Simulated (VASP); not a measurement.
# S (Fm-3m) in VASP: a series of runs

The runs below take S through single point, with LDA.

Everything below comes from runs of VASP 6.6.1. Logs are shortened: lines on timing, memory, paths and dates and some standing lists are left out, and cuts for length are marked.

**1. The cell of the first run**

The structure is cubic, space group Fm-3m (No. 225). The conventional cell has a = 3.738 Å, b = 3.738 Å, c = 3.738 Å, α = 90.00°, β = 90.00°, γ = 90.00°. S (site symmetry m-3m) has 12 S at 2.64 Å within 3.5 Å.

This isn't the form of S at room conditions, which is orthorhombic, of S8 rings.

**2. Single point, LDA**

Contents of INCAR:

```
PREC = Accurate ; ENCUT = 500
EDIFF = 1E-6 ; ISMEAR = -1
SIGMA = 0.05 ; LREAL = False
LASPH = True ; NELM = 120
ALGO = Normal ; ISIF = 2
LWAVE = False ; LCHARG = False
GGA = CA ; NBANDS = 9
GGA_COMPAT = False
```

Contents of KPOINTS:

```
regular mesh
0
Gamma
  17 17 17
```

Contents of POSCAR:

```
S
1.0
    0.0000000000      1.8690454352      1.8690454352
    1.8690454352      0.0000000000      1.8690454352
    1.8690454352      1.8690454352      0.0000000000
S
1
Direct
    0.0000000000      0.0000000000      0.0000000000
```

Potentials or basis: VASP PAW LDA potentials, release 64 (S).

Started as:

```sh
> cat potpaw_LDA.64/S/POTCAR > POTCAR
> mpirun -np 1 vasp_std > vasp.out
```

OUTCAR:

```text
PREC = Accurate
   ENCUT = 500
   EDIFF = 1E-6
   ISMEAR = -1
   LREAL = False
   LASPH = True
   NELM = 120
   ISIF = 2
   GGA = CA

 ion  position               nearest neighbor table
   1  0.000  0.000  0.000-

  LATTYP: Found a face centered cubic cell.
 ALAT       =     3.7380908704

  Lattice vectors:

 A1 = (   0.0000000000,   1.8690454352,   1.8690454352)
 A2 = (   1.8690454352,   0.0000000000,   1.8690454352)
 A3 = (   1.8690454352,   1.8690454352,   0.0000000000)

Analysis of symmetry for initial positions (statically):
=====================================================================
 Subroutine PRICEL returns:
 Original cell was already a primitive cell.

 Routine SETGRP: Setting up the symmetry group for a
 face centered cubic supercell.

 Subroutine GETGRP returns: Found 48 space group operations
 (whereof 48 operations were pure point group operations)
 out of a pool of 48 trial point group operations.

The static configuration has the point symmetry O_h .

Analysis of symmetry for dynamics (positions and initial velocities):
=====================================================================
 Subroutine PRICEL returns:
 Original cell was already a primitive cell.

 Routine SETGRP: Setting up the symmetry group for a
 face centered cubic supercell.

 Subroutine GETGRP returns: Found 48 space group operations
 (whereof 48 operations were pure point group operations)
 out of a pool of 48 trial point group operations.

The dynamic configuration has the point symmetry O_h .

 Subroutine INISYM returns: Found 48 space group operations
 (whereof 48 operations are pure point group operations),
 and found     1 'primitive' translations

----------------------------------------------------------------------------------------

                                     Primitive cell

  volume of cell :      13.0584

  direct lattice vectors                    reciprocal lattice vectors
     0.000000000  1.869045435  1.869045435    -0.267516236  0.267516236  0.267516236
     1.869045435  0.000000000  1.869045435     0.267516236 -0.267516236  0.267516236
     1.869045435  1.869045435  0.000000000     0.267516236  0.267516236 -0.267516236

  length of vectors
     2.643229403  2.643229403  2.643229403     0.463351713  0.463351713  0.463351713

[... 77 lines left out ...]
   NELM   =    120;   NELMIN=  2; NELMDL= -5     # of ELM steps
   EDIFF  = 0.1E-05   stopping-criterion for ELM
   LREAL  =      F    real-space projection
   EDIFFG = 0.1E-04   stopping-criterion for IOM
   NSW    =      0    number of steps for IOM
   IBRION =     -1    ionic relax: 0-MD 1-quasi-New 2-CG
   NFREE  =      0    steps in history (QN), initial steepest desc. (CG)
   ISIF   =      2    stress and relaxation
   ISYM   =      2    0-nonsym 1-usesym 2-fastsym
   POTIM  = 0.5000    time-step for ionic-motion
   TEBEG  =    0.0;   TEEND  =   0.0 temperature during run
   PSTRESS=    0.0 pullay stress
   NELECT =       6.0000    total number of electrons
   NUPDOWN=      -1.0000    fix difference up-down
   EMIN   =  10.00;   EMAX   =-10.00  energy-range for DOS
   EFERMI =   0.00;   METHOD = LEGACY
   ISMEAR =    -1;   SIGMA  =   0.05  broadening in eV -4-tet -1-fermi 0-gaus
   EFERMI_NEDOS =   21; number of points for ismear=-14 and -15
   IALGO  =     38    algorithm
   IMIX   =      4    mixing-type and parameters
     AMIX     =   0.40;   BMIX     =  1.00
     AMIX_MAG =   1.60;   BMIX_MAG =  1.00
  volume/ion in A,a.u.               =      13.06        88.12
  Fermi-wavevector in a.u.,A,eV,Ry     =   1.263268  2.387230 21.712793  1.595845
  Thomas-Fermi vector in A             =   2.396633
   LORBIT       =      0    0 simple, 1 ext, 2 COOP (PROOUT), +10 PAW based schemes
   GGA     = CA    functional components
   LHFCALC =     F    Hartree Fock is set to
   AEXX    =    0.0000 exact exchange contribution
   IVDW    =     0    specifies the selected vdW correction
   LEPSILON=     F    determine dielectric tensor
   LRPA    =     F    only Hartree local field effects (RPA)
 non-spin polarized calculation
  energy-cutoff  :      500.00
  volume of cell :       13.06
 maximum number of plane-waves:       339
   NGX =  9   NGY =  9   NGZ =  9

 number of electron       6.0000000 magnetization

 Free energy of the ion-electron system (eV)
  ---------------------------------------------------
  ext. energy  EPLUGINS =         0.00000000
  ---------------------------------------------------
  free energy    TOTEN  =        -3.62290790 eV

  energy without entropy =       -3.61783529  energy(sigma->0) =       -3.62037159

 E-fermi :  10.3823     XC(G=0): -12.2440

 val. band max:       10.3728208426   @ k =  -0.2941   0.2941   0.1176
 cond. band min:      10.4091923212   @ k =  -0.4118   0.2941   0.0588
 fundamental gap:      0.0363714786
 Fermi energy:        10.3822744294

 k-point     1 :       0.0000    0.0000    0.0000
  band No.  band energies     occupation
      1      -8.4184      2.00000
      2      14.7285      0.00000
      3      14.7285      0.00000
      4      14.7285      0.00000
      5      22.5869      0.00000
      6      22.5869      0.00000
      7      22.5869      0.00000
      8      27.9772      0.00000
      9      28.9243      0.00000
[... 265 lines left out ...]
 k-point    24 :      -0.1176    0.0588    0.0000
  band No.  band energies     occupation
      1      -7.7943      2.00000
      2      11.8850      0.00000
      3      13.4200      0.00000
      4      14.5892      0.00000
      5      22.0987      0.00000
      6      23.2392      0.00000
      7      23.8442      0.00000
      8      26.7640      0.00000
      9      27.7080      0.00000

 [... further k-points ...]

------------------------ aborting loop because EDIFF is reached ----------------------------------------

  FORCE on cell =-STRESS in cart. coord.  units (eV):
  Direction    XX          YY          ZZ          XY          YZ          ZX
  --------------------------------------------------------------------------------------
  -------------------------------------------------------------------------------------
  Total        1.2105055      1.2105055      1.2105055      0.0000000      0.0000000      0.0000000
  in kB      148.5209714    148.5209714    148.5209714      0.0000000      0.0000000      0.0000000
  external PRESSURE =     148.5209714 kB  Pullay stress =       0.0000000 kB

 VOLUME and BASIS-vectors are now :
 -----------------------------------------------------------------------------
  energy-cutoff  :      500.00
  volume of cell :       13.06
      direct lattice vectors                 reciprocal lattice vectors
     0.000000000  1.869045435  1.869045435    -0.267516236  0.267516236  0.267516236
     1.869045435  0.000000000  1.869045435     0.267516236 -0.267516236  0.267516236
     1.869045435  1.869045435  0.000000000     0.267516236  0.267516236 -0.267516236

 POSITION                                       TOTAL-FORCE (eV/Angst)
 -----------------------------------------------------------------------------------
      0.00000      0.00000      0.00000         0.000000      0.000000      0.000000
 -----------------------------------------------------------------------------------
    total drift:                               -0.000000      0.000000     -0.000000

  FREE ENERGIE OF THE ION-ELECTRON SYSTEM (eV)
  ---------------------------------------------------
  free  energy   TOTEN  =        -3.6229078963 eV

  energy  without entropy=       -3.6178352870  energy(sigma->0) =       -3.62037159
```

OSZICAR:

```text
N       E                     dE             d eps       ncg     rms          rms(c)
DAV:   1     0.640441131652E+01    0.64044E+01   -0.29933E+03  3106   0.551E+02
DAV:   2    -0.344273372914E+01   -0.98471E+01   -0.93824E+01  4466   0.762E+01
DAV:   3    -0.362436384700E+01   -0.18163E+00   -0.17995E+00  3365   0.865E+00
DAV:   4    -0.362478118604E+01   -0.41734E-03   -0.41731E-03  4020   0.484E-01
DAV:   5    -0.362478163038E+01   -0.44434E-06   -0.44522E-06  3532   0.133E-02    0.108E+01
DAV:   6    -0.362318590272E+01    0.15957E-02   -0.21869E-03  3218   0.251E-01    0.648E+00
DAV:   7    -0.362296323856E+01    0.22266E-03   -0.31574E-03  3129   0.311E-01    0.102E-01
DAV:   8    -0.362290798196E+01    0.55257E-04   -0.16924E-04  3195   0.719E-02    0.155E-02
DAV:   9    -0.362290789626E+01    0.85704E-07   -0.26741E-06  3441   0.109E-02
   1 F= -.36229079E+01 E0= -.36203716E+01  d E =-.507261E-02
```

It took 10 s on 1 thread of Intel Xeon 8481C, shared host; peak memory 0.12 GiB.

Results:

```yaml
Free_energy: -3.6229 eV
Pressure: 14.9 GPa
Band_gap_on_the_k_mesh: zero (bands 3 and 4 overlap by 7.65 eV)
```

Caveat: the cell stands under pressure.

**3. Single point, LDA**

Contents of INCAR:

```
SYSTEM = S
  PREC = Accurate
  ENCUT = 500
  EDIFF = 1E-6
  ISMEAR = -1
  SIGMA = 0.05
  LREAL = .FALSE.
  LASPH = .TRUE.
  NELM = 120
  ALGO = Normal
  ISIF = 2
  LWAVE = .FALSE.
  LCHARG = .FALSE.
  NBANDS = 9
  GGA_COMPAT = .FALSE.
```

Contents of KPOINTS:

```
Automatic mesh
0
G
  17 17 17
  0 0 0
```

Contents of POSCAR:

```
S
1.0
    0.0000000000      1.8692371167      1.8692371167
    1.8692371167      0.0000000000      1.8692371167
    1.8692371167      1.8692371167      0.0000000000
S
1
Direct
    0.0000000000      0.0000000000      0.0000000000
```

Potentials or basis: VASP PAW LDA potentials, release 64 (S).

Started as:

```sh
> cat potpaw_LDA.64/S/POTCAR > POTCAR
> mpirun -np 1 vasp_std > vasp.out
```

Wall time 12 s (1 thread of Intel Xeon 8481C, shared host); peak memory 0.12 GiB.

Results (log left out):

```yaml
Free_energy: -3.6233 eV
Pressure: 14.8 GPa
Band_gap_on_the_k_mesh: zero (bands 3 and 4 overlap by 7.65 eV)
```

Levels at points of the mesh, in eV from the Fermi level:
| k point | band 1 | band 2 | band 3 | band 4 | band 5 | band 6 |
| --- | --- | --- | --- | --- | --- | --- |
| (0.00, 0.00, 0.00) | -18.80 | 4.34 | 4.34 | 4.34 | 12.20 | 12.20 |

Caveat: the cell stands under pressure.

**4. Single point, LDA (13.07 Å³/atom)**

Contents of INCAR:

```
SYSTEM = S
PREC = Accurate ; ENCUT = 500
EDIFF = 1E-6 ; ISMEAR = -1
SIGMA = 0.05 ; LREAL = .False.
LASPH = .True. ; NELM = 120
ALGO = Normal ; ISIF = 2
LWAVE = .False. ; LCHARG = .False.
GGA = CA ; NBANDS = 9
GGA_COMPAT = .False.
```

Contents of KPOINTS:

```
regular mesh
0
Gamma
  17 17 17
  0 0 0
```

Contents of POSCAR:

```
S
1.0
    0.0000000000      1.8696135093      1.8696135093
    1.8696135093      0.0000000000      1.8696135093
    1.8696135093      1.8696135093      0.0000000000
S
1
Direct
    0.0000000000      0.0000000000      0.0000000000
```

Started as:

```sh
> cat potpaw_LDA.64/S/POTCAR > POTCAR
> mpirun -np 1 vasp_std > vasp.out
```

It took 17 s on 1 thread of Intel Xeon 8481C, shared host; peak memory 0.12 GiB.

The run converged. Its results:

- Free energy: -3.6240 eV
- Pressure: 14.7 GPa
- Band gap on the k mesh: zero (bands 3 and 4 overlap by 7.64 eV)

Levels at points of the mesh, in eV from the Fermi level:
```csv
k point,band 1,band 2,band 3,band 4,band 5,band 6,band 7,band 8
"(0.00, 0.00, 0.00)",-18.79,4.34,4.34,4.34,12.20,12.20,12.20,17.58
```

Caveat: the cell stands under pressure.

The gap in the log of VASP goes by the Fermi energy; the results here count the filled bands.